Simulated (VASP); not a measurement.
# Nb (Fm-3m) in VASP: single point with r2SCAN

Aim: the single point of Nb with r2SCAN.

Everything below comes from runs of VASP 6.6.1. Logs are shortened: lines on timing, memory, paths and dates and some standing lists are left out, and cuts for length are marked.

## Step 1: The cell of the first run

The structure is cubic, space group Fm-3m (No. 225). The conventional cell has a = 4.230 Å, b = 4.230 Å, c = 4.230 Å, α = 90.00°, β = 90.00°, γ = 90.00°. Nb (site symmetry m-3m) has 12 Nb at 2.99 Å within 3.9 Å.

This isn't the form of Nb at room conditions, which is bcc.

## Step 2: Single point, r2SCAN

POSCAR reads:

```
Nb
1.0
    0.0000000000      2.1150000000      2.1150000000
    2.1150000000      0.0000000000      2.1150000000
    2.1150000000      2.1150000000      0.0000000000
Nb
1
Direct
    0.0000000000      0.0000000000      0.0000000000
```

INCAR.step1 reads:

```
SYSTEM = Nb
PREC = Accurate
ENCUT = 550
ISMEAR = 0
SIGMA = 0.1
LREAL = .FALSE.
LASPH = .TRUE.
NELM = 120
NBANDS = 12
GGA = PE
ALGO = Normal
EDIFF = 1E-5
LWAVE = .TRUE.
LCHARG = .FALSE.
GGA_COMPAT = .FALSE.
```

INCAR.step2 reads:

```
SYSTEM = Nb
PREC = Accurate
ENCUT = 550
EDIFF = 1E-6
ISMEAR = 0
SIGMA = 0.1
LREAL = .FALSE.
LASPH = .TRUE.
NELM = 120
ALGO = Normal
ISIF = 2
LWAVE = .FALSE.
LCHARG = .FALSE.
METAGGA = R2SCAN
LMIXTAU = .TRUE.
NBANDS = 12
ISTART = 1
GGA_COMPAT = .FALSE.
```

KPOINTS reads:

```
regular mesh
0
G
  18 18 18
  0 0 0
```

Potentials or basis: VASP PAW PBE potentials, release 64 (Nb_sv).

Started as:

```console
$ cat potpaw_PBE.64/Nb_sv/POTCAR > POTCAR
$ cp INCAR.step1 INCAR
$ mpirun -np 1 vasp_std > vasp.out
$ cp INCAR.step2 INCAR
$ mpirun -np 1 vasp_std > vasp.out
```

OUTCAR:

```text
SYSTEM = Nb
   PREC = Accurate
   ENCUT = 550
   EDIFF = 1E-6
   ISMEAR = 0
   LREAL = .FALSE.
   LASPH = .TRUE.
   NELM = 120
   ISIF = 2
   METAGGA = R2SCAN
   ISTART = 1

 ion  position               nearest neighbor table
   1  0.000  0.000  0.000-

  LATTYP: Found a face centered cubic cell.
 ALAT       =     4.2300000000

  Lattice vectors:

 A1 = (   0.0000000000,   2.1150000000,   2.1150000000)
 A2 = (   2.1150000000,   0.0000000000,   2.1150000000)
 A3 = (   2.1150000000,   2.1150000000,   0.0000000000)

Analysis of symmetry for initial positions (statically):
=====================================================================
 Subroutine PRICEL returns:
 Original cell was already a primitive cell.

 Routine SETGRP: Setting up the symmetry group for a
 face centered cubic supercell.

 Subroutine GETGRP returns: Found 48 space group operations
 (whereof 48 operations were pure point group operations)
 out of a pool of 48 trial point group operations.

The static configuration has the point symmetry O_h .

Analysis of symmetry for dynamics (positions and initial velocities):
=====================================================================
 Subroutine PRICEL returns:
 Original cell was already a primitive cell.

 Routine SETGRP: Setting up the symmetry group for a
 face centered cubic supercell.

 Subroutine GETGRP returns: Found 48 space group operations
 (whereof 48 operations were pure point group operations)
 out of a pool of 48 trial point group operations.

The dynamic configuration has the point symmetry O_h .

 Subroutine INISYM returns: Found 48 space group operations
 (whereof 48 operations are pure point group operations),
 and found     1 'primitive' translations

----------------------------------------------------------------------------------------

                                     Primitive cell

  volume of cell :      18.9217

  direct lattice vectors                    reciprocal lattice vectors
     0.000000000  2.115000000  2.115000000    -0.236406619  0.236406619  0.236406619
     2.115000000  0.000000000  2.115000000     0.236406619 -0.236406619  0.236406619
     2.115000000  2.115000000  0.000000000     0.236406619  0.236406619 -0.236406619

  length of vectors
     2.991061684  2.991061684  2.991061684     0.409468276  0.409468276  0.409468276

  position of ions in fractional coordinates (direct lattice)
     0.000000000  0.000000000  0.000000000

  ion indices of the primitive-cell ions
   primitive index   ion index
                 1           1

----------------------------------------------------------------------------------------

 KPOINTS: regular mesh

Automatic generation of k-mesh.
 Grid dimensions read from file:
 generate k-points for:   18   18   18

 Generating k-lattice:

  Cartesian coordinates                     Fractional coordinates (reciprocal lattice)
    -0.013133701  0.013133701  0.013133701     0.055555556  0.000000000  0.000000000
     0.013133701 -0.013133701  0.013133701     0.000000000  0.055555556  0.000000000
     0.013133701  0.013133701 -0.013133701     0.000000000  0.000000000  0.055555556

  Length of vectors
     0.022748238  0.022748238  0.022748238

  Shift w.r.t. Gamma in fractional coordinates (k-lattice)
     0.000000000  0.000000000  0.000000000

 Subroutine IBZKPT returns following result:
 ===========================================

 Found    195 irreducible k-points:

 Following reciprocal coordinates:
            Coordinates               Weight
  0.000000  0.000000  0.000000      1.000000
  0.055556  0.000000  0.000000      8.000000
  0.111111  0.000000  0.000000      8.000000
  0.166667  0.000000  0.000000      8.000000
  0.222222  0.000000  0.000000      8.000000
  0.277778  0.000000  0.000000      8.000000
[... 16 lines left out ...]
 -0.277778  0.055556  0.000000     24.000000
 -0.222222  0.055556  0.000000     24.000000
 [... further k-points ...]
   k-points           NKPTS =    195   k-points in BZ     NKDIM =    195   number of bands    NBANDS=     12
   number of dos      NEDOS =    301   number of ions     NIONS =      1
   total plane-waves  NPLWV =  13824
   dimension x,y,z NGX =    24 NGY =   24 NGZ =   24
   dimension x,y,z NGXF=    48 NGYF=   48 NGZF=   48
   ions per type =               1
   NGX,Y,Z   is equivalent  to a cutoff of  13.34, 13.34, 13.34 a.u.
   NGXF,Y,Z  is equivalent  to a cutoff of  26.68, 26.68, 26.68 a.u.
 SYSTEM =  Nb
   PREC   = accura    normal or accurate (medium, high low for compatibility)
   ISTART =      1    job   : 0-new  1-cont  2-samecut
   ICHARG =      0    charge: 1-file 2-atom 10-const
   ISPIN  =      1    spin polarized calculation?
   LNONCOLLINEAR =      F non collinear calculations
   LSORBIT =      F    spin-orbit coupling
   LASPH  =      T    aspherical Exc in radial PAW
   ENCUT  =  550.0 eV  40.42 Ry    6.36 a.u.   5.72  5.72  5.72*2*pi/ulx,y,z
   NELM   =    120;   NELMIN=  2; NELMDL=  0     # of ELM steps
   EDIFF  = 0.1E-05   stopping-criterion for ELM
   LREAL  =      F    real-space projection
   EDIFFG = 0.1E-04   stopping-criterion for IOM
   NSW    =      0    number of steps for IOM
   IBRION =     -1    ionic relax: 0-MD 1-quasi-New 2-CG
   NFREE  =      0    steps in history (QN), initial steepest desc. (CG)
   ISIF   =      2    stress and relaxation
   ISYM   =      2    0-nonsym 1-usesym 2-fastsym
   POTIM  = 0.5000    time-step for ionic-motion
   TEBEG  =    0.0;   TEEND  =   0.0 temperature during run
   PSTRESS=    0.0 pullay stress
   NELECT =      13.0000    total number of electrons
   NUPDOWN=      -1.0000    fix difference up-down
   EMIN   =  10.00;   EMAX   =-10.00  energy-range for DOS
   EFERMI =   0.00;   METHOD = LEGACY
   ISMEAR =     0;   SIGMA  =   0.10  broadening in eV -4-tet -1-fermi 0-gaus
   EFERMI_NEDOS =   21; number of points for ismear=-14 and -15
   IALGO  =     38    algorithm
   IMIX   =      4    mixing-type and parameters
     AMIX     =   0.40;   BMIX     =  1.00
     AMIX_MAG =   1.60;   BMIX_MAG =  1.00
  volume/ion in A,a.u.               =      18.92       127.69
  Fermi-wavevector in a.u.,A,eV,Ry     =   1.444560  2.729823 28.392005  2.086754
  Thomas-Fermi vector in A             =   2.562841
   LORBIT       =      0    0 simple, 1 ext, 2 COOP (PROOUT), +10 PAW based schemes
   METAGGA = R2SCAN    functional components
   LHFCALC =     F    Hartree Fock is set to
   AEXX    =    0.0000 exact exchange contribution
   IVDW    =     0    specifies the selected vdW correction
   LEPSILON=     F    determine dielectric tensor
   LRPA    =     F    only Hartree local field effects (RPA)
 non-spin polarized calculation
 Gauss-broadening in eV      SIGMA  =   0.10
  energy-cutoff  :      550.00
  volume of cell :       18.92
 maximum number of plane-waves:       568
   NGX = 11   NGY = 11   NGZ = 11

 number of electron      13.0000001 magnetization

 Free energy of the ion-electron system (eV)
  ---------------------------------------------------
  ext. energy  EPLUGINS =         0.00000000
  ---------------------------------------------------
  free energy    TOTEN  =       -24.51372009 eV

  energy without entropy =      -24.50752491  energy(sigma->0) =      -24.51062250

 E-fermi :  10.8493     XC(G=0): -13.3353

 val. band max:       10.8447649631   @ k =  -0.3889   0.2222   0.1111
 cond. band min:      10.8534308488   @ k =  -0.4444   0.2778   0.0000
 fundamental gap:      0.0086658857
 Fermi energy:        10.8493320127

 k-point     1 :       0.0000    0.0000    0.0000
  band No.  band energies     occupation
      1     -45.7953      2.00000
      2     -20.4438      2.00000
      3     -20.4438      2.00000
      4     -20.4438      2.00000
      5       4.2624      2.00000
      6      10.9903      0.04620
      7      10.9903      0.04619
      8      10.9903      0.04619
      9      13.7846      0.00000
     10      13.7846      0.00000
     11      23.0812      0.00000
     12      28.2824      0.00000

 k-point     2 :       0.0556    0.0000    0.0000
  band No.  band energies     occupation
      1     -45.7892      2.00000
      2     -20.4836      2.00000
      3     -20.4487      2.00000
      4     -20.4487      2.00000
      5       4.3825      2.00000
      6      10.8914      0.55163
      7      11.0455      0.00552
      8      11.0456      0.00552
      9      13.7341      0.00000
     10      13.7341      0.00000
     11      23.3266      0.00000
     12      27.7184      0.00000

 k-point     3 :       0.1111    0.0000    0.0000
  band No.  band energies     occupation
      1     -45.7717      2.00000
      2     -20.5971      2.00000
      3     -20.4626      2.00000
      4     -20.4626      2.00000
      5       4.7281      2.00000
      6      10.6364      1.99740
      7      11.1907      0.00000
      8      11.1907      0.00000
      9      13.6181      0.00000
     10      13.6181      0.00000
     11      23.9893      0.00000
     12      26.6208      0.00000
[... 286 lines left out ...]
 k-point    23 :      -0.2778    0.0556    0.0000
  band No.  band energies     occupation
      1     -45.6608      2.00000
      2     -21.2542      2.00000
      3     -20.5889      2.00000
      4     -20.5342      2.00000
      5       6.6409      2.00000
      6      10.1227      2.00000
      7      11.2159      0.00000
      8      11.3693      0.00000
      9      13.7802      0.00000
     10      14.6922      0.00000
     11      23.2029      0.00000
     12      26.3738      0.00000

 k-point    24 :      -0.2222    0.0556    0.0000
  band No.  band energies     occupation
      1     -45.6957      2.00000
      2     -21.0492      2.00000
      3     -20.5604      2.00000
      4     -20.5060      2.00000
      5       6.1559      2.00000
      6       9.9905      2.00000
      7      11.3735      0.00000
      8      11.5022      0.00000
      9      13.3310      0.00000
     10      14.2004      0.00000
     11      23.9993      0.00000
     12      26.5235      0.00000

 [... further k-points ...]

------------------------ aborting loop because EDIFF is reached ----------------------------------------

  FORCE on cell =-STRESS in cart. coord.  units (eV):
  Direction    XX          YY          ZZ          XY          YZ          ZX
  --------------------------------------------------------------------------------------
  -------------------------------------------------------------------------------------
  Total       -0.2514695     -0.2514695     -0.2514695      0.0000000      0.0000000     -0.0000000
  in kB      -21.2928955    -21.2928955    -21.2928955      0.0000000      0.0000000     -0.0000000
  external PRESSURE =     -21.2928955 kB  Pullay stress =       0.0000000 kB

 VOLUME and BASIS-vectors are now :
 -----------------------------------------------------------------------------
  energy-cutoff  :      550.00
  volume of cell :       18.92
      direct lattice vectors                 reciprocal lattice vectors
     0.000000000  2.115000000  2.115000000    -0.236406619  0.236406619  0.236406619
     2.115000000  0.000000000  2.115000000     0.236406619 -0.236406619  0.236406619
     2.115000000  2.115000000  0.000000000     0.236406619  0.236406619 -0.236406619

 POSITION                                       TOTAL-FORCE (eV/Angst)
 -----------------------------------------------------------------------------------
      0.00000      0.00000      0.00000         0.000000     -0.000000      0.000000
 -----------------------------------------------------------------------------------
    total drift:                               -0.000000      0.000000      0.000000

  FREE ENERGIE OF THE ION-ELECTRON SYSTEM (eV)
  ---------------------------------------------------
  free  energy   TOTEN  =       -24.5137200883 eV

  energy  without entropy=      -24.5075249102  energy(sigma->0) =      -24.51062250
```

Wall time 73 s (1 thread of Intel Xeon (Emerald Rapids), shared host); peak memory 0.18 GiB.

Results:

* Free energy: -24.5137 eV
* Pressure: -2.1 GPa
* Band gap on the k mesh: zero (an odd number of electrons rules out a gap without spin polarisation)

Caveat: the PAW data sets were made with another functional, which shifts forces and pressure a little.
